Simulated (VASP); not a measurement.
# SiC (P6_3mc) in VASP: elastic constants with r2SCAN

Aim: the elastic constants of SiC with r2SCAN.

All numbers are computed with VASP 6.6.1; they aren't measurements. Logs are shortened: lines on timing, memory, paths and dates and some standing lists are left out, and cuts for length are marked.

## (1) The cell of the first run

The structure is hexagonal, space group P6_3mc (No. 186). Conventional cell: a = 3.075 Å, b = 3.075 Å, c = 5.048 Å, α = 90.00°, β = 90.00°, γ = 120.00°. Si (site symmetry 3m) has 4 C at 1.88 to 1.90 Å within 2.5 Å. Within 2.5 Å of C (site symmetry 3m) lie 4 Si at 1.88 to 1.90 Å.

## (2) Elastic constants, r2SCAN

The input, INCAR:

```
SYSTEM = SiC
PREC = Accurate ; ENCUT = 600
EDIFF = 1E-8 ; ISMEAR = 0
SIGMA = 0.01 ; LREAL = .False.
LASPH = .True. ; NELM = 60
ALGO = Normal ; ISIF = 3
LWAVE = .False. ; LCHARG = .False.
METAGGA = R2SCAN ; LMIXTAU = .True.
IBRION = 6 ; NFREE = 2
POTIM = 0.015 ; NSW = 1
KPAR = 2
```

The input, KPOINTS:

```
Automatic mesh
0
Gamma
  8 8 6
  0 0 0
```

The input, POSCAR:

```
SiC
1.0
    3.0753356298      0.0000000000      0.0000000000
   -1.5376678149      2.6633187805      0.0000000000
    0.0000000000      0.0000000000      5.0482216486
Si C
2 2
Direct
    0.3333333333      0.6666666667      0.0045987975
    0.6666666667      0.3333333333      0.5045987975
    0.3333333333      0.6666666667      0.3804012025
    0.6666666667      0.3333333333      0.8804012025
```

Potentials or basis: VASP PAW PBE potentials, release 64 (Si, C).

The run is started by

```sh
$ cat potpaw_PBE.64/Si/POTCAR potpaw_PBE.64/C/POTCAR > POTCAR
$ mpirun -np 2 vasp_std > vasp.out
```

OUTCAR:

```text
SYSTEM = SiC
   PREC = Accurate
   ENCUT = 600
   EDIFF = 1E-8
   ISMEAR = 0
   LREAL = .False.
   LASPH = .True.
   NELM = 60
   ISIF = 3
   METAGGA = R2SCAN
   IBRION = 6
   NFREE = 2
   POTIM = 0.015
   NSW = 1

 ion  position               nearest neighbor table
   1  0.333  0.667  0.005-   4 1.88   4 1.88   4 1.88   3 1.90   2 3.09   2 3.09   2 3.09   2 3.09
                             2 3.09   2 3.09
   2  0.667  0.333  0.505-   3 1.88   3 1.88   3 1.88   4 1.90   1 3.09   1 3.09   1 3.09   1 3.09
                             1 3.09   1 3.09
   3  0.333  0.667  0.380-   2 1.88   2 1.88   2 1.88   1 1.90
   4  0.667  0.333  0.880-   1 1.88   1 1.88   1 1.88   2 1.90

  LATTYP: Found a hexagonal cell.
 ALAT       =     3.0753356298
 C/A-ratio  =     1.6415189288

  Lattice vectors:

 A1 = (   3.0753356298,   0.0000000000,   0.0000000000)
 A2 = (  -1.5376678149,   2.6633187805,   0.0000000000)
 A3 = (   0.0000000000,   0.0000000000,   5.0482216486)

Analysis of symmetry for initial positions (statically):
=====================================================================
 Subroutine PRICEL returns:
 Original cell was already a primitive cell.

 Routine SETGRP: Setting up the symmetry group for a
 hexagonal supercell.

 Subroutine GETGRP returns: Found 12 space group operations
 (whereof  6 operations were pure point group operations)
 out of a pool of 24 trial point group operations.

The static configuration has the point symmetry C_3v.
 The point group associated with its full space group is C_6v.

Analysis of symmetry for dynamics (positions and initial velocities):
=====================================================================
 Subroutine PRICEL returns:
 Original cell was already a primitive cell.
[... 718 lines left out ...]
  band No.  band energies     occupation
      1      -5.3446      2.00000
      2      -4.0261      2.00000
      3       0.2915      2.00000
      4       1.5668      2.00000
      5       3.9529      2.00000
      6       5.3229      2.00000
      7       6.2558      2.00000
      8       6.3767      2.00000
      9      11.7238      0.00000
     10      12.5893      0.00000
     11      14.4430      0.00000
     12      16.0541      0.00000

 [... further k-points ...]
[... 5 lines left out ...]
  --------------------------------------------------------------------------------------
  -------------------------------------------------------------------------------------
  Total       -0.1587604     -0.1587604      0.0502893      0.0000000      0.0000000      0.0000000
  in kB       -6.1517500     -6.1517500      1.9486437      0.0000000      0.0000000      0.0000000
  external PRESSURE =      -3.4516188 kB  Pullay stress =       0.0000000 kB
[... 19 lines left out ...]
  FREE ENERGIE OF THE ION-ELECTRON SYSTEM (eV)
  ---------------------------------------------------
  free  energy   TOTEN  =       -38.6379943705 eV

  energy  without entropy=      -38.6379943705  energy(sigma->0) =      -38.63799437

 INTERNAL STRAIN TENSORS FROM STRAINED CELLS
 ============================================

 INTERNAL STRAIN TENSOR FOR ION    1 for displacements in x,y,z  (eV/Angst):
          X           Y           Z          XY          YZ          ZX
  --------------------------------------------------------------------------------
  x     0.00000     0.00000     0.00000    -7.24344     0.00000    -5.44152
  y    -7.27348     7.30302     0.00000     0.00001    -5.43115     0.00003
  z    -4.61306    -4.62057     8.77469    -0.00000    -0.00244     0.00000

 INTERNAL STRAIN TENSORS FROM DISPLACED ATOMS
 ============================================

 INTERNAL STRAIN TENSOR FOR ION    1 for displacements in x,y,z  (eV/Angst):
          X           Y           Z          XY          YZ          ZX
  --------------------------------------------------------------------------------
  x    -0.00000     0.00000    -0.00000    -7.26047     0.00000    -5.44134
  y    -7.26047     7.26047     0.00000     0.00000    -5.44134     0.00000
  z    -4.59836    -4.59836     8.71818     0.00000     0.00000     0.00000

 INTERNAL STRAIN TENSOR FOR ION    4 for displacements in x,y,z  (eV/Angst):
          X           Y           Z          XY          YZ          ZX
  --------------------------------------------------------------------------------
  x     0.00000     0.00000     0.00000     9.16851     0.00000     5.43981
  y     9.16851    -9.16851    -0.00000     0.00000     5.43981     0.00000
  z     4.59952     4.59952    -8.71398    -0.00000     0.00000     0.00000

 Eigenvectors and eigenvalues of the dynamical matrix
 ----------------------------------------------------

   1 f  =   25.384041 THz   159.492633 2PiTHz  846.720464 cm-1   104.979911 meV
             X         Y         Z           dx          dy          dz
     -0.000000  1.775546  0.023216    -0.000000    0.000000   -0.035822
      1.537668  0.887773  2.547327    -0.000000    0.000000    0.035822
     -0.000000  1.775546  1.920350     0.000000   -0.000000   -0.706199
      1.537668  0.887773  4.444460     0.000000   -0.000000    0.706199
[... 71 lines left out ...]
  12 f/i=    0.001192 THz     0.007488 2PiTHz    0.039754 cm-1     0.004929 meV
             X         Y         Z           dx          dy          dz
     -0.000000  1.775546  0.023216    -0.234295   -0.543462   -0.000000
      1.537668  0.887773  2.547327    -0.234295   -0.543462   -0.000000
     -0.000000  1.775546  1.920350    -0.153203   -0.355365   -0.000000
      1.537668  0.887773  4.444460    -0.153203   -0.355365   -0.000000

--------------------------------------------------------------------------------------------------------

 ELASTIC MODULI CONTR FROM IONIC RELAXATION (kBar)
 Direction    XX          YY          ZZ          XY          YZ          ZX
 --------------------------------------------------------------------------------
 XX        -416.0663    238.4044    168.3556     -0.0000     -0.0000     -0.0000
 YY         238.4044   -416.0663    168.3556      0.0000     -0.0000     -0.0000
 ZZ         168.3556    168.3556   -319.0734      0.0000      0.0000      0.0000
 XY          -0.0000      0.0000      0.0000   -327.2354     -0.0000      0.0000
 YZ           0.0000      0.0000      0.0000     -0.0000   -115.4223     -0.0000
 ZX          -0.0000     -0.0000      0.0000      0.0000     -0.0000   -115.4223
 --------------------------------------------------------------------------------

 TOTAL ELASTIC MODULI (kBar)
 Direction    XX          YY          ZZ          XY          YZ          ZX
 --------------------------------------------------------------------------------
 XX        5338.7326   1049.8906    465.0366     -0.0000     -0.0000     -0.0000
 YY        1049.8906   5338.7326    465.0366      0.0000     -0.0000     -0.0000
 ZZ         465.0366    465.0366   5760.4823      0.0000      0.0000      0.0000
 XY          -0.0000      0.0000      0.0000   2144.4210     -0.0000      0.0000
 YZ           0.0000      0.0000      0.0000     -0.0000   1654.5737     -0.0000
 ZX          -0.0000     -0.0000      0.0000      0.0000     -0.0000   1654.5736
 --------------------------------------------------------------------------------
```

stdout:

```text
POSCAR found type information on POSCAR SiC
 POSCAR found :  2 types and       4 ions
 scaLAPACK will be used
 -----------------------------------------------------------------------------
|                                                                             |
|                                                                             |
|     You enforced a specific xc type in the INCAR file but a different       |
|     I HOPE YOU KNOW WHAT YOU ARE DOING!                                     |
[... 40 lines left out ...]
 Finite differences progress:
 bond charge predicted
 Finite differences progress:
 bond charge predicted
 Finite differences progress:
 bond charge predicted
 Finite differences progress:
 bond charge predicted
 Finite differences progress:
 bond charge predicted
 Finite differences progress:
 bond charge predicted
 Finite differences progress:
```

Run time: 25 min. Hardware: 2 MPI ranks of AMD EPYC 9R45 (Zen 5), shared host; peak memory 0.3 GiB.

What came out:

| Quantity | Value |
| --- | --- |
| Voigt bulk modulus | 226 GPa |
| Highest phonon frequency at Γ, LO-TO splitting left out | 847 cm⁻¹ |

Phonon frequencies in cm⁻¹ (negative: imaginary):
```tsv
q point	frequencies
(0.000, 0.000, 0.000)	0 0 0 271 271 604 764 764 772 802 802 847
```

Elastic tensor in Voigt notation (GPa, in the Cartesian axes of the cell as first typed):
```
534 105  46   0   0   0
105 534  46   0   0   0
 46  46 576   0   0   0
  0   0   0 165   0   0
  0   0   0   0 165   0
  0   0   0   0   0 214
```

Clamped-ion elastic tensor (GPa):
```
575  81  29   0   0   0
 81 575  29   0   0   0
 29  29 608   0   0   0
  0   0   0 177   0   0
  0   0   0   0 177   0
  0   0   0   0   0 247
```

Pressure term: the cell is under a tension of 0.35 GPa (a pressure of −0.35 GPa), the mean of the first three numbers on the first "in kB" line of OUTCAR. That line isn't among those quoted here. VASP's IBRION = 6 tables leave the pressure out of the nine constants of the upper-left block (C11, C12, …, C33). This is a convention, and it matters only for a stressed cell: the moduli and the test of stability need the slopes of stress against strain, which include it. So 0.35 GPa was taken from those nine, and the others, such as C44, are unchanged. The table in the OUTCAR excerpt is as VASP printed it.

Caveat: the PAW data sets were made with another functional, which shifts forces and pressure a little.
